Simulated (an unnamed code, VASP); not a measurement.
This is a calculation of I for the unnamed code.

The input input.yaml:

```yaml
crystal:
  lattice:
    - [2.5383465792, -3.7066249365, 0.0]
    - [2.5383465792, 3.7066249365, 0.0]
    - [-1.620874837, 0.0, 2.3810977968]
  atoms:
    - { symbol: I, position: [0.5, 0.5, 0.5] }
kpoints:
  mp_grid: { grid: [7, 7, 11] }
scf:
  occupations: { method: gaussian, width: 0.1 }
hamiltonian:
  xc: lda
  pseudopotentials: { kind: all_electron, lapw: { basis_error: 0.001 } }
output:
  forces: true
  stress: true
  eigenvalues: true
```

Potentials or basis: all-electron LAPW, scalar-relativistic.

Command:

```console
$ dft run input.yaml --threads 1 --pin off --max-ram 3072MiB --backend cpu --events-out ev --progress --plain --runs-dir out
```

Translate it to VASP 6.6.1. Potentials there: VASP PAW LDA potentials, release 64 (I).

As run (the cutoff follows the program's own potentials):

The input INCAR:

```
SYSTEM = I
PREC = Accurate
ENCUT = 520
EDIFF = 1E-7
ISMEAR = 0
SIGMA = 0.1
LREAL = .False.
LASPH = .True.
NELM = 60
ALGO = Normal
ISIF = 2
LWAVE = .False.
LCHARG = .False.
NBANDS = 10
```

The input KPOINTS:

```
Automatic mesh
0
Gamma
  7 7 11
  0 0 0
```

Contents of POSCAR:

```
I
1.0
    2.5383465792     -3.7066249365      0.0000000000
    2.5383465792      3.7066249365      0.0000000000
   -1.6208748370      0.0000000000      2.3810977968
I
1
Direct
    0.5000000000      0.5000000000      0.5000000000
```

Potentials or basis: VASP PAW LDA potentials, release 64 (I).

Command:

```bash
$ cat potpaw_LDA.64/I/POTCAR > POTCAR
$ mpirun -np 1 vasp_std > vasp.out
```

Both were run:

|  | VASP | unnamed code | unnamed code less VASP |
| --- | --- | --- | --- |
| gap on the k mesh at the Fermi level (eV) | none | none | - |
| pressure (GPa) | -1.3 | -1.3 | +0.04 |
| traceless stress, the component that is largest in VASP (GPa) | 0.32 | 0.29 | -0.027 |

LDA's correlation is that of Perdew and Zunger in VASP and of Perdew and Wang (1992) in the unnamed code. A gap of «none» marks a metal or a gap that the smearing closes. The unnamed code ran all-electron here, and VASP with PAW potentials.

Neither program's run includes spin-orbit coupling.

How long it took:

|  | unnamed code | VASP |
| --- | --- | --- |
| wall time | 15 s | not given |
| run on | 1 thread | 1 core |
| processor | Intel Xeon at 2.7 GHz | AMD EPYC 7571 |
| launch command | `dft run input.yaml --threads 1 --pin off --max-ram 3072MiB --backend cpu --events-out ev --progress --plain --runs-dir out` | `mpirun -np 1 vasp_std > vasp.out` |

Each run was timed once on a host shared with other jobs, which can slow it. A run may also have computed things that aren't shown. The unnamed code was a development build. These times show the scale of the cost.
